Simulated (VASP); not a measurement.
# Mo in VASP: single point with PBE

Aim: the single point of Mo with PBE.

All numbers are computed with VASP 6.6.1; they aren't measurements. Logs are shortened: lines on timing, memory, paths and dates and some standing lists are left out, and cuts for length are marked.

### Step 1. The cell of the first run

The cell holds a slab with vacuum, 4 atoms: a = 2.757 Å, b = 2.757 Å, c = 28.107 Å, α = 90.00°, β = 90.00°, γ = 109.47°.

### Step 2. Single point, PBE

INCAR

```
SYSTEM = Mo
PREC = Accurate
ENCUT = 400
EDIFF = 1E-6
ISMEAR = 1
SIGMA = 0.1
LREAL = .False.
LASPH = .True.
NELM = 120
ALGO = Normal
ISIF = 2
LWAVE = .False.
LCHARG = .False.
LDIPOL = .True.
IDIPOL = 3
DIPOL = 0.5 0.5 0.649
GGA = PE
NBANDS = 36
GGA_COMPAT = .False.
NELMDL = -8
```

KPOINTS

```
regular mesh
0
Gamma
  14 14 1
  0 0 0
```

POSCAR

```
Mo
1.0
    2.7571790167      0.0000000004      0.0000000000
   -0.9190597055      2.5994932945      0.0000000000
    0.0000000000      0.0000000000     28.1070089676
Mo
4
Direct
    0.9999299867      0.0000700133      0.5306872870
    0.5001724723      0.4998275277      0.6097142895
    0.9997353529      0.0002646471      0.6894656533
    0.4998460900      0.5001539100      0.7642615207
```

Potentials or basis: VASP PAW PBE potentials, release 64 (Mo_sv).

The run is started by

```bash
$ cat potpaw_PBE.64/Mo_sv/POTCAR > POTCAR
$ mpirun -np 1 vasp_std > vasp.out
```

OUTCAR:

```text
SYSTEM = Mo
   PREC = Accurate
   ENCUT = 400
   EDIFF = 1E-6
   ISMEAR = 1
   LREAL = .False.
   LASPH = .True.
   NELM = 120
   ISIF = 2
   GGA = PE
   NELMDL = -8

 ion  position               nearest neighbor table
   1  1.000  0.000  0.531-   2 2.73   2 2.73   2 3.16   2 3.16
   2  0.500  0.500  0.610-   1 2.73   1 2.73   3 2.75   3 2.75   1 3.16   1 3.16   3 3.18   3 3.18

   3  1.000  0.000  0.689-   4 2.64   4 2.64   2 2.75   2 2.75   4 3.08   4 3.08   2 3.18   2 3.18

   4  0.500  0.500  0.764-   3 2.64   3 2.64   3 3.08   3 3.08

  LATTYP: Found a base centered orthorhombic cell.
 ALAT       =     3.1837160666
 B/A-ratio  =     1.4142135813
 C/A-ratio  =     8.8283654635

  Lattice vectors:

 A1 = (   2.7571790167,   0.0000000004,   0.0000000000)
 A2 = (  -0.9190597055,   2.5994932945,   0.0000000000)
 A3 = (   0.0000000000,   0.0000000000,  28.1070089676)

Analysis of symmetry for initial positions (statically):
=====================================================================
 Subroutine PRICEL returns:
 Original cell was already a primitive cell.

 Routine SETGRP: Setting up the symmetry group for a
 base centered orthorhombic supercell.

 Subroutine GETGRP returns: Found  2 space group operations
 (whereof  2 operations were pure point group operations)
 out of a pool of  8 trial point group operations.

The static configuration has the point symmetry C_1h.

Analysis of symmetry for dynamics (positions and initial velocities):
=====================================================================
 Subroutine PRICEL returns:
 Original cell was already a primitive cell.

 Routine SETGRP: Setting up the symmetry group for a
 base centered orthorhombic supercell.

 Subroutine GETGRP returns: Found  2 space group operations
 (whereof  2 operations were pure point group operations)
 out of a pool of  8 trial point group operations.

The dynamic configuration has the point symmetry C_1h.

 Subroutine INISYM returns: Found  2 space group operations
 (whereof  2 operations are pure point group operations),
 and found     1 'primitive' translations

----------------------------------------------------------------------------------------

                                     Primitive cell

  volume of cell :     201.4505

  direct lattice vectors                    reciprocal lattice vectors
     2.757179017  0.000000000  0.000000000     0.362689544  0.128230123  0.000000000
    -0.919059706  2.599493295  0.000000000    -0.000000000  0.384690356  0.000000000
     0.000000000  0.000000000 28.107008968     0.000000000  0.000000000  0.035578314

  length of vectors
     2.757179017  2.757179017 28.107008968     0.384690356  0.384690356  0.035578314

  position of ions in fractional coordinates (direct lattice)
     0.999929987  0.000070013  0.530687287
     0.500172472  0.499827528  0.609714289
     0.999735353  0.000264647  0.689465653
     0.499846090  0.500153910  0.764261521

  ion indices of the primitive-cell ions
   primitive index   ion index
                 1           1
                 2           2
                 3           3
                 4           4

----------------------------------------------------------------------------------------

 KPOINTS: regular mesh

Automatic generation of k-mesh.
 Grid dimensions read from file:
 generate k-points for:   14   14    1

 Generating k-lattice:

  Cartesian coordinates                     Fractional coordinates (reciprocal lattice)
     0.025906396  0.009159295  0.000000000     0.071428571  0.000000000  0.000000000
    -0.000000000  0.027477883  0.000000000     0.000000000  0.071428571  0.000000000
     0.000000000  0.000000000  0.035578314     0.000000000  0.000000000  1.000000000

  Length of vectors
     0.027477883  0.027477883  0.035578314

  Shift w.r.t. Gamma in fractional coordinates (k-lattice)
     0.000000000  0.000000000  0.000000000

 Subroutine IBZKPT returns following result:
 ===========================================

 Found     57 irreducible k-points:

 Following reciprocal coordinates:
            Coordinates               Weight
  0.000000  0.000000  0.000000      1.000000
  0.071429  0.000000  0.000000      4.000000
  0.142857  0.000000  0.000000      4.000000
  0.214286  0.000000  0.000000      4.000000
  0.285714  0.000000  0.000000      4.000000
  0.357143  0.000000  0.000000      4.000000
[... 16 lines left out ...]
  0.214286  0.142857  0.000000      4.000000
  0.285714  0.142857  0.000000      4.000000
 [... further k-points ...]
   k-points           NKPTS =     57   k-points in BZ     NKDIM =     57   number of bands    NBANDS=     36
   number of dos      NEDOS =    301   number of ions     NIONS =      4
   total plane-waves  NPLWV =  62208
   dimension x,y,z NGX =    18 NGY =   18 NGZ =  192
   dimension x,y,z NGXF=    36 NGYF=   36 NGZF=  384
   ions per type =               4
   NGX,Y,Z   is equivalent  to a cutoff of  10.85, 10.85, 11.36 a.u.
   NGXF,Y,Z  is equivalent  to a cutoff of  21.71, 21.71, 22.71 a.u.
 SYSTEM =  Mo
   PREC   = accura    normal or accurate (medium, high low for compatibility)
   ISTART =      0    job   : 0-new  1-cont  2-samecut
   ICHARG =      2    charge: 1-file 2-atom 10-const
   ISPIN  =      1    spin polarized calculation?
   LNONCOLLINEAR =      F non collinear calculations
   LSORBIT =      F    spin-orbit coupling
   LASPH  =      T    aspherical Exc in radial PAW
   ENCUT  =  400.0 eV  29.40 Ry    5.42 a.u.   4.50  4.50 45.84*2*pi/ulx,y,z
   NELM   =    120;   NELMIN=  2; NELMDL= -8     # of ELM steps
   EDIFF  = 0.1E-05   stopping-criterion for ELM
   LREAL  =      F    real-space projection
   EDIFFG = 0.1E-04   stopping-criterion for IOM
   NSW    =      0    number of steps for IOM
   IBRION =     -1    ionic relax: 0-MD 1-quasi-New 2-CG
   NFREE  =      0    steps in history (QN), initial steepest desc. (CG)
   ISIF   =      2    stress and relaxation
   ISYM   =      2    0-nonsym 1-usesym 2-fastsym
   POTIM  = 0.5000    time-step for ionic-motion
   TEBEG  =    0.0;   TEEND  =   0.0 temperature during run
   PSTRESS=    0.0 pullay stress
   NELECT =      56.0000    total number of electrons
   NUPDOWN=      -1.0000    fix difference up-down
   EMIN   =  10.00;   EMAX   =-10.00  energy-range for DOS
   EFERMI =   0.00;   METHOD = LEGACY
   ISMEAR =     1;   SIGMA  =   0.10  broadening in eV -4-tet -1-fermi 0-gaus
   EFERMI_NEDOS =   21; number of points for ismear=-14 and -15
   IALGO  =     38    algorithm
   IMIX   =      4    mixing-type and parameters
     AMIX     =   0.40;   BMIX     =  1.00
     AMIX_MAG =   1.60;   BMIX_MAG =  1.00
  volume/ion in A,a.u.               =      50.36       339.86
  Fermi-wavevector in a.u.,A,eV,Ry     =   1.068435  2.019049 15.531774  1.141553
  Thomas-Fermi vector in A             =   2.204083
   LORBIT       =      0    0 simple, 1 ext, 2 COOP (PROOUT), +10 PAW based schemes
   GGA     = PE    functional components
   LHFCALC =     F    Hartree Fock is set to
   AEXX    =    0.0000 exact exchange contribution
   IVDW    =     0    specifies the selected vdW correction
   LEPSILON=     F    determine dielectric tensor
   LRPA    =     F    only Hartree local field effects (RPA)
 non-spin polarized calculation
 Methfessel and Paxton  Order N= 1 SIGMA  =   0.10
  energy-cutoff  :      400.00
  volume of cell :      201.45
 maximum number of plane-waves:      3733
 NGX is ok and might be reduce to    18

 dipolmoment           0.000000      0.000000      0.016767 electrons x Angstroem

 number of electron      56.0000002 magnetization

 dipolmoment           0.000000      0.000000     -0.004892 electrons x Angstroem

 Free energy of the ion-electron system (eV)
  ---------------------------------------------------
  ext. energy  EPLUGINS =         0.00000000
  ---------------------------------------------------
  free energy    TOTEN  =       -41.17229416 eV

  energy without entropy =      -41.17403377  energy(sigma->0) =      -41.17287403

 E-fermi :   0.8074     XC(G=0):  -4.9720

 val. band max:        0.7992718698   @ k =  -0.4286   0.3571   0.0000
 cond. band min:       0.8342035633   @ k =   0.2143   0.0000   0.0000
 fundamental gap:      0.0349316936
 Fermi energy:         0.8074075838

 k-point     1 :       0.0000    0.0000    0.0000
  band No.  band energies     occupation
      1     -60.5272      2.00000
      2     -60.4180      2.00000
      3     -60.2184      2.00000
      4     -60.1588      2.00000
      5     -35.0713      2.00000
      6     -34.7020      2.00000
[... 28 lines left out ...]
     35       2.4270     -0.00000
     36       2.5163     -0.00000

 k-point     2 :       0.0714    0.0000    0.0000
  band No.  band energies     occupation
      1     -60.5192      2.00000
      2     -60.4122      2.00000
      3     -60.2135      2.00000
      4     -60.1547      2.00000
      5     -35.0554      2.00000
      6     -34.7061      2.00000
[... 28 lines left out ...]
     35       2.4026     -0.00000
     36       2.4934     -0.00000

 k-point     3 :       0.1429    0.0000    0.0000
  band No.  band energies     occupation
      1     -60.4963      2.00000
      2     -60.3960      2.00000
      3     -60.2000      2.00000
      4     -60.1431      2.00000
      5     -35.0107      2.00000
      6     -34.7261      2.00000
[... 28 lines left out ...]
     35       2.4171     -0.00000
     36       2.4936     -0.00000

 k-point     4 :       0.2143    0.0000    0.0000
  band No.  band energies     occupation
      1     -60.4622      2.00000
      2     -60.3732      2.00000
      3     -60.1804      2.00000
      4     -60.1266      2.00000
      5     -34.9487      2.00000
      6     -34.7840      2.00000
[... 28 lines left out ...]
     35       2.4733     -0.00000
     36       2.7190     -0.00000

 k-point     5 :       0.2857    0.0000    0.0000
  band No.  band energies     occupation
      1     -60.4223      2.00000
      2     -60.3491      2.00000
      3     -60.1588      2.00000
      4     -60.1084      2.00000
      5     -34.9145      2.00000
      6     -34.8830      2.00000
[... 655 lines left out ...]
 k-point    22 :       0.1429    0.1429    0.0000
  band No.  band energies     occupation
      1     -60.4506      2.00000
      2     -60.3715      2.00000
      3     -60.1805      2.00000
      4     -60.1291      2.00000
      5     -34.9141      2.00000
      6     -34.7982      2.00000
[... 28 lines left out ...]
     35       2.6882     -0.00000
     36       2.9010      0.00000

 k-point    23 :       0.2143    0.1429    0.0000
  band No.  band energies     occupation
      1     -60.4133      2.00000
      2     -60.3511      2.00000
      3     -60.1611      2.00000
      4     -60.1128      2.00000
      5     -34.8744      2.00000
      6     -34.8424      2.00000
[... 28 lines left out ...]
     35       2.8208      0.00000
     36       3.0208      0.00000

 k-point    24 :       0.2857    0.1429    0.0000
  band No.  band energies     occupation
      1     -60.3740      2.00000
      2     -60.3319      2.00000
      3     -60.1399      2.00000
      4     -60.0942      2.00000
      5     -34.9327      2.00000
      6     -34.8915      2.00000
[... 28 lines left out ...]
     35       2.9627      0.00000
     36       3.0426      0.00000

 [... further k-points ...]

------------------------ aborting loop because EDIFF is reached ----------------------------------------

 vacuum level on the upper side and lower side of the slab       (xc-potential included)        -0.193        -0.069

  FORCE on cell =-STRESS in cart. coord.  units (eV):
  Direction    XX          YY          ZZ          XY          YZ          ZX
  --------------------------------------------------------------------------------------
  -------------------------------------------------------------------------------------
  Total       -4.5739682     -4.9731560     -1.6002912     -0.5645369     -0.0006693      0.0009466
  in kB      -36.3777154    -39.5525392    -12.7274469     -4.4898788     -0.0053234      0.0075283
  external PRESSURE =     -29.5525672 kB  Pullay stress =       0.0000000 kB

 VOLUME and BASIS-vectors are now :
 -----------------------------------------------------------------------------
  energy-cutoff  :      400.00
  volume of cell :      201.45
      direct lattice vectors                 reciprocal lattice vectors
     2.757179017  0.000000000  0.000000000     0.362689544  0.128230123  0.000000000
    -0.919059706  2.599493295  0.000000000    -0.000000000  0.384690356  0.000000000
     0.000000000  0.000000000 28.107008968     0.000000000  0.000000000  0.035578314

 POSITION                                       TOTAL-FORCE (eV/Angst)
 -----------------------------------------------------------------------------------
      2.75692      0.00018     14.91603         0.002440     -0.001725      0.596358
      0.91969      1.29930     17.13725        -0.007038      0.004977     -0.572968
      2.75621      0.00069     19.37882         0.006479     -0.004582     -0.115237
      0.91849      1.30015     21.48111        -0.001882      0.001330      0.091847
 -----------------------------------------------------------------------------------
    total drift:                               -0.000001      0.000001     -0.000544

  FREE ENERGIE OF THE ION-ELECTRON SYSTEM (eV)
  ---------------------------------------------------
  free  energy   TOTEN  =       -41.1722941631 eV

  energy  without entropy=      -41.1740337680  energy(sigma->0) =      -41.17287403

 vacuum level on the upper side and lower side of the slab         5.237         5.363
```

Wall time 7.6 min (1 thread of Intel Xeon 8481C, shared host); peak memory 0.36 GiB.

What came out:

```yaml
Free_energy: -41.1723 eV
Largest_force: 0.596 eV/Å
Band_gap_on_the_k_mesh: zero (bands 28 and 29 overlap by 1.75 eV)
```

Forces in eV/Å, atoms in the order of the input:
```
Mo   0.002 -0.002  0.596
Mo  -0.007  0.005 -0.573
Mo   0.006 -0.005 -0.115
Mo  -0.002  0.001  0.092
```

Levels at points of the mesh, in eV from the Fermi level:
```csv
k point,band 25,band 26,band 27,band 28,band 29,band 30,band 31,band 32
"(0.00, 0.00, 0.00)",-1.40,-1.28,-1.16,-1.15,0.19,0.21,1.09,1.12
"(0.50, 0.00, 0.00)",-0.95,-0.92,0.92,0.97,1.40,1.44,1.54,1.61
"(0.50, 0.50, 0.00)",-1.56,0.56,0.57,0.82,1.01,1.51,2.54,2.90
```

The gap in the log of VASP goes by the Fermi energy; the results here count the filled bands.